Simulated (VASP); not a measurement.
# ZnSe4 (Pm-3m) in VASP: further runs

ZnSe4 is run at these levels: PBE; tasks: relaxation of cell and atoms, single point.

All numbers are computed with VASP 6.6.1; they aren't measurements. Logs are shortened: lines on timing, memory, paths and dates and some standing lists are left out, and cuts for length are marked.

### Step 1. The cell of the first run

The structure is cubic, space group Pm-3m (No. 221). The conventional cell has a = 5.072 Å, b = 5.072 Å, c = 5.072 Å, α = 90.00°, β = 90.00°, γ = 90.00°. Within 3.3 Å of Zn (site symmetry m-3m) lie 6 Se at 2.54 Å. Within 4.7 Å of Se (site symmetry m-3m) lie 12 Se at 3.59 Å and 8 Zn at 4.39 Å. Within 3.3 Å of Se (site symmetry 4/mmm) lie 2 Zn at 2.54 Å.

The cell was generated, and may not be a known phase.

### Step 2. Relaxation of cell and atoms, PBE

The input, INCAR:

```
ALGO = Normal
EDIFF = 1E-7
EDIFFG = -0.08
ENCUT = 500
GGA = PE
GGA_COMPAT = False
IBRION = 2
ISIF = 3
ISMEAR = 0
LASPH = True
LCHARG = False
LREAL = False
LWAVE = False
NELM = 120
NELMIN = 4
NSW = 36
PREC = Accurate
SIGMA = 0.2
```

The input, KPOINTS:

```
k-points
0
Gamma
  3 3 3
```

The input, POSCAR:

```
ZnSe4
1.0
    5.0715866500      0.0000000000      0.0000000000
    0.0000000000      5.0715866500      0.0000000000
    0.0000000000      0.0000000000      5.0715866500
Zn Se
1 4
Direct
    0.5000000000      0.5000000000      0.5000000000
    0.0000000000      0.0000000000      0.0000000000
    0.5000000000      0.5000000000      0.0000000000
    0.5000000000      0.0000000000      0.5000000000
    0.0000000000      0.5000000000      0.5000000000
```

Potentials or basis: VASP PAW PBE potentials, release 64 (Zn, Se).

Command:

```bash
cat potpaw_PBE.64/Zn/POTCAR potpaw_PBE.64/Se/POTCAR > POTCAR
mpirun -np 1 vasp_std > vasp.out
```

OUTCAR:

```text
EDIFF = 1E-7
   EDIFFG = -0.08
   ENCUT = 500
   GGA = PE
   IBRION = 2
   ISIF = 3
   ISMEAR = 0
   LASPH = True
   LREAL = False
   NELM = 120
   NELMIN = 4
   NSW = 36
   PREC = Accurate

 ion  position               nearest neighbor table
   1  0.500  0.500  0.500-   3 2.54   4 2.54   5 2.54   3 2.54   4 2.54   5 2.54
   2  0.000  0.000  0.000-
   3  0.500  0.500  0.000-   1 2.54   1 2.54
   4  0.500  0.000  0.500-   1 2.54   1 2.54
   5  0.000  0.500  0.500-   1 2.54   1 2.54

  LATTYP: Found a simple cubic cell.
 ALAT       =     5.0715866500

  Lattice vectors:

 A1 = (   5.0715866500,   0.0000000000,   0.0000000000)
 A2 = (   0.0000000000,   5.0715866500,   0.0000000000)
 A3 = (   0.0000000000,   0.0000000000,   5.0715866500)

Analysis of symmetry for initial positions (statically):
=====================================================================
 Subroutine PRICEL returns:
 Original cell was already a primitive cell.

 Routine SETGRP: Setting up the symmetry group for a
 simple cubic supercell.

 Subroutine GETGRP returns: Found 48 space group operations
 (whereof 48 operations were pure point group operations)
 out of a pool of 48 trial point group operations.

The static configuration has the point symmetry O_h .

Analysis of symmetry for dynamics (positions and initial velocities):
=====================================================================
 Subroutine PRICEL returns:
 Original cell was already a primitive cell.

 Routine SETGRP: Setting up the symmetry group for a
 simple cubic supercell.

 Subroutine GETGRP returns: Found 48 space group operations
 (whereof 48 operations were pure point group operations)
 out of a pool of 48 trial point group operations.

The dynamic configuration has the point symmetry O_h .

 Subroutine INISYM returns: Found 48 space group operations
 (whereof 48 operations are pure point group operations),
 and found     1 'primitive' translations

----------------------------------------------------------------------------------------

                                     Primitive cell

  volume of cell :     130.4462

  direct lattice vectors                    reciprocal lattice vectors
     5.071586650  0.000000000  0.000000000     0.197176953  0.000000000  0.000000000
     0.000000000  5.071586650  0.000000000     0.000000000  0.197176953  0.000000000
     0.000000000  0.000000000  5.071586650     0.000000000  0.000000000  0.197176953

  length of vectors
     5.071586650  5.071586650  5.071586650     0.197176953  0.197176953  0.197176953

  position of ions in fractional coordinates (direct lattice)
     0.500000000  0.500000000  0.500000000
     0.000000000  0.000000000  0.000000000
     0.500000000  0.500000000  0.000000000
     0.500000000  0.000000000  0.500000000
     0.000000000  0.500000000  0.500000000

  ion indices of the primitive-cell ions
   primitive index   ion index
                 1           1
                 2           2
                 3           3
                 4           4
                 5           5

----------------------------------------------------------------------------------------

 KPOINTS: k-points

Automatic generation of k-mesh.
 Grid dimensions read from file:
 generate k-points for:    3    3    3

 Generating k-lattice:

  Cartesian coordinates                     Fractional coordinates (reciprocal lattice)
[... 44 lines left out ...]
   NFREE  =      1    steps in history (QN), initial steepest desc. (CG)
   ISIF   =      3    stress and relaxation
   ISYM   =      2    0-nonsym 1-usesym 2-fastsym
   POTIM  = 0.5000    time-step for ionic-motion
   TEBEG  =    0.0;   TEEND  =   0.0 temperature during run
   PSTRESS=    0.0 pullay stress
   NELECT =      36.0000    total number of electrons
   NUPDOWN=      -1.0000    fix difference up-down
   EMIN   =  10.00;   EMAX   =-10.00  energy-range for DOS
   EFERMI =   0.00;   METHOD = LEGACY
   ISMEAR =     0;   SIGMA  =   0.20  broadening in eV -4-tet -1-fermi 0-gaus
   EFERMI_NEDOS =   21; number of points for ismear=-14 and -15
   IALGO  =     38    algorithm
   IMIX   =      4    mixing-type and parameters
     AMIX     =   0.40;   BMIX     =  1.00
     AMIX_MAG =   1.60;   BMIX_MAG =  1.00
  volume/ion in A,a.u.               =      26.09       176.06
  Fermi-wavevector in a.u.,A,eV,Ry     =   1.065856  2.014176 15.456881  1.136049
  Thomas-Fermi vector in A             =   2.201421
   LORBIT       =      0    0 simple, 1 ext, 2 COOP (PROOUT), +10 PAW based schemes
   GGA     = PE    functional components
   LHFCALC =     F    Hartree Fock is set to
   AEXX    =    0.0000 exact exchange contribution
   IVDW    =     0    specifies the selected vdW correction
   LEPSILON=     F    determine dielectric tensor
   LRPA    =     F    only Hartree local field effects (RPA)
 conjugate gradient relaxation of ions
 non-spin polarized calculation
 Gauss-broadening in eV      SIGMA  =   0.20
  energy-cutoff  :      500.00
  volume of cell :      130.45
 maximum number of plane-waves:      3346
 NGX is ok and might be reduce to    40

--------------------------------------- Ionic step        1  -------------------------------------------

 number of electron      36.0000006 magnetization

 Free energy of the ion-electron system (eV)
  ---------------------------------------------------
  ext. energy  EPLUGINS =         0.00000000
  ---------------------------------------------------
  free energy    TOTEN  =       -11.88908421 eV

  energy without entropy =      -11.71137941  energy(sigma->0) =      -11.80023181

------------------------ aborting loop because EDIFF is reached ----------------------------------------

  FORCE on cell =-STRESS in cart. coord.  units (eV):
  Direction    XX          YY          ZZ          XY          YZ          ZX
  --------------------------------------------------------------------------------------
  -------------------------------------------------------------------------------------
  Total       -3.0098786     -3.0098786     -3.0098786      0.0000000     -0.0000000      0.0000000
  in kB      -36.9681754    -36.9681754    -36.9681754      0.0000000     -0.0000000      0.0000000
  external PRESSURE =     -36.9681754 kB  Pullay stress =       0.0000000 kB

 VOLUME and BASIS-vectors are now :
 -----------------------------------------------------------------------------
  energy-cutoff  :      500.00
  volume of cell :      130.45
      direct lattice vectors                 reciprocal lattice vectors
     5.071586650  0.000000000  0.000000000     0.197176953  0.000000000  0.000000000
     0.000000000  5.071586650  0.000000000     0.000000000  0.197176953  0.000000000
     0.000000000  0.000000000  5.071586650     0.000000000  0.000000000  0.197176953

 POSITION                                       TOTAL-FORCE (eV/Angst)
 -----------------------------------------------------------------------------------
      2.53579      2.53579      2.53579         0.000000      0.000000      0.000000
      0.00000      0.00000      0.00000         0.000000      0.000000      0.000000
      2.53579      2.53579      0.00000         0.000000      0.000000      0.000000
      2.53579      0.00000      2.53579         0.000000      0.000000      0.000000
      0.00000      2.53579      2.53579         0.000000      0.000000      0.000000
 -----------------------------------------------------------------------------------
    total drift:                               -0.000000      0.000000     -0.000000

  FREE ENERGIE OF THE ION-ELECTRON SYSTEM (eV)
  ---------------------------------------------------
  free  energy   TOTEN  =       -11.8890842092 eV

  energy  without entropy=      -11.7113794061  energy(sigma->0) =      -11.80023181

--------------------------------------- Ionic step        2  -------------------------------------------

 number of electron      35.9999999 magnetization

 Free energy of the ion-electron system (eV)
  ---------------------------------------------------
  ext. energy  EPLUGINS =         0.00000000
  ---------------------------------------------------
  free energy    TOTEN  =       -12.03542814 eV

  energy without entropy =      -11.87947602  energy(sigma->0) =      -11.95745208

 E-fermi :   2.3846     XC(G=0):  -9.5982

 val. band max:        2.3084947749   @ k =   0.3333   0.3333   0.0000
 cond. band min:       2.4510704697   @ k =   0.3333   0.3333   0.0000
 fundamental gap:      0.1425756948
 Fermi energy:         2.3846008782

 k-point     1 :       0.0000    0.0000    0.0000
  band No.  band energies     occupation
      1     -11.6167      2.00000
      2      -9.5637      2.00000
      3      -9.5637      2.00000
      4      -9.0620      2.00000
      5      -4.4019      2.00000
      6      -4.4019      2.00000
[... 89 lines left out ...]
     21       3.3388      0.00000
     22       6.6232      0.00000

------------------------ aborting loop because EDIFF is reached ----------------------------------------

  FORCE on cell =-STRESS in cart. coord.  units (eV):
  Direction    XX          YY          ZZ          XY          YZ          ZX
  --------------------------------------------------------------------------------------
  -------------------------------------------------------------------------------------
  Total       -0.1647909     -0.1647909     -0.1647909      0.0000000      0.0000000      0.0000000
  in kB       -2.2111053     -2.2111053     -2.2111053      0.0000000      0.0000000      0.0000000
  external PRESSURE =      -2.2111053 kB  Pullay stress =       0.0000000 kB

 VOLUME and BASIS-vectors are now :
 -----------------------------------------------------------------------------
  energy-cutoff  :      500.00
  volume of cell :      119.41
      direct lattice vectors                 reciprocal lattice vectors
     4.924303175  0.000000000  0.000000000     0.203074418 -0.000000000 -0.000000000
     0.000000000  4.924303175  0.000000000    -0.000000000  0.203074418  0.000000000
     0.000000000 -0.000000000  4.924303175    -0.000000000 -0.000000000  0.203074418

 POSITION                                       TOTAL-FORCE (eV/Angst)
 -----------------------------------------------------------------------------------
      2.46215      2.46215      2.46215         0.000000      0.000000      0.000000
      0.00000      0.00000      0.00000        -0.000000     -0.000000      0.000000
      2.46215      2.46215      0.00000         0.000000     -0.000000      0.000000
      2.46215      0.00000      2.46215        -0.000000     -0.000000      0.000000
      0.00000      2.46215      2.46215        -0.000000     -0.000000      0.000000
 -----------------------------------------------------------------------------------
    total drift:                               -0.000000      0.000000     -0.000000

  FREE ENERGIE OF THE ION-ELECTRON SYSTEM (eV)
  ---------------------------------------------------
  free  energy   TOTEN  =       -12.0354281379 eV

  energy  without entropy=      -11.8794760200  energy(sigma->0) =      -11.95745208

 reached required accuracy - stopping structural energy minimisation
```

Wall time 99 s (1 thread of Intel Xeon 8481C, shared host); peak memory 0.24 GiB.

What came out:

- Free energy: -12.0354 eV
- Relaxed volume: 23.88 Å³/atom
- Relaxed cell: a = 4.924 Å, b = 4.924 Å, c = 4.924 Å, α = 90.00°, β = 90.00°, γ = 90.00°
- Space group after relaxing (to 0.1 Å): Pm-3m (No. 221)
- Energy gained by relaxing: 29.3 meV/atom
- Ionic steps: 2
- Pressure after relaxing: -0.2 GPa
- Band gap on the k mesh: zero (bands 18 and 19 overlap by 0.51 eV)

Step by step:
```
step  energy change (eV)  largest force (eV/Å)  pressure (GPa)  volume (Å³)
   1              0.0000                0.0000           -3.70       130.45
   2             -0.1463                0.0000           -0.22       119.41
```

Final structure:
```
Zn Se
1.0
     4.92430    0.00000    0.00000
     0.00000    4.92430    0.00000
     0.00000    0.00000    4.92430
Zn Se
1 4
Direct
  0.50000 0.50000 0.50000
  0.00000 0.00000 0.00000
  0.50000 0.50000 0.00000
  0.50000 0.00000 0.50000
  0.00000 0.50000 0.50000
```

Levels at points of the mesh, in eV from the Fermi level:
| k point | band 14 | band 15 | band 16 | band 17 | band 18 | band 19 | band 20 | band 21 | band 22 |
| --- | --- | --- | --- | --- | --- | --- | --- | --- | --- |
| (0.00, 0.00, 0.00) | -1.34 | -1.34 | -0.66 | -0.66 | -0.66 | 0.44 | 1.32 | 1.32 | 1.32 |

Caveat: the k points lie up to 0.43 Å⁻¹ apart in the final cell, too coarse for converged energies and pressures of a metal; semilocal functionals underestimate gaps, and a narrow one can read as zero.

### Step 3. Single point, PBE

This run uses another cell than the first one, of 23.61 Å³/atom.

The input, INCAR:

```
SYSTEM = ZnSe4
ALGO     = Normal         ! electronic algorithm
EDIFF    = 1E-6           ! SCF threshold, eV
ENCUT    = 500            ! plane-wave cutoff, eV
GGA      = PE             ! functional
GGA_COMPAT= .FALSE.      
ISIF     = 2              ! what is computed and relaxed
ISMEAR   = 0              ! smearing method
LASPH    = .TRUE.         ! aspherical terms in the spheres
LCHARG   = .FALSE.        ! write CHGCAR
LREAL    = .FALSE.        ! projectors in reciprocal space
LWAVE    = .FALSE.        ! write WAVECAR
NBANDS   = 26             ! bands
NELM     = 120            ! most SCF steps
PREC     = Accurate       ! precision mode
SIGMA    = 0.2            ! smearing width, eV
```

The input, KPOINTS:

```
k-points
0
G
  3 3 3
  0 0 0
```

Edit POSCAR of step 2 so:

```diff
@@ -2,5 +2,5 @@
 1.0
-    5.0715866500      0.0000000000      0.0000000000
-    0.0000000000      5.0715866500      0.0000000000
-    0.0000000000      0.0000000000      5.0715866500
+    4.9056274127      0.0000000000      0.0000000000
+    0.0000000000      4.9056274127      0.0000000000
+    0.0000000000      0.0000000000      4.9056274127
 Zn Se
```

Potentials or basis: VASP PAW PBE potentials, release 64 (Zn, Se).

Command:

```bash
cat potpaw_PBE.64/Zn/POTCAR potpaw_PBE.64/Se/POTCAR > POTCAR
mpirun -np 1 vasp_std > vasp.out
```

Wall time 21 s (1 thread of Intel Xeon 8481C, shared host); peak memory 0.19 GiB.

It converged, with:

```yaml
Free_energy: -12.0345 eV
Pressure: 0.4 GPa
Band_gap_on_the_k_mesh: zero (bands 18 and 19 overlap by 0.51 eV)
```

Levels at points of the mesh, in eV from the Fermi level:
```csv
k point,band 15,band 16,band 17,band 18,band 19,band 20,band 21,band 22
"(0.00, 0.00, 0.00)",-1.36,-0.67,-0.67,-0.67,0.47,1.34,1.34,1.34
```

Caveat: the k points lie up to 0.43 Å⁻¹ apart, too coarse for converged energies and pressures of a metal; semilocal functionals underestimate gaps, and a narrow one can read as zero.

The gap in the log of VASP goes by the Fermi energy; the results here count the filled bands.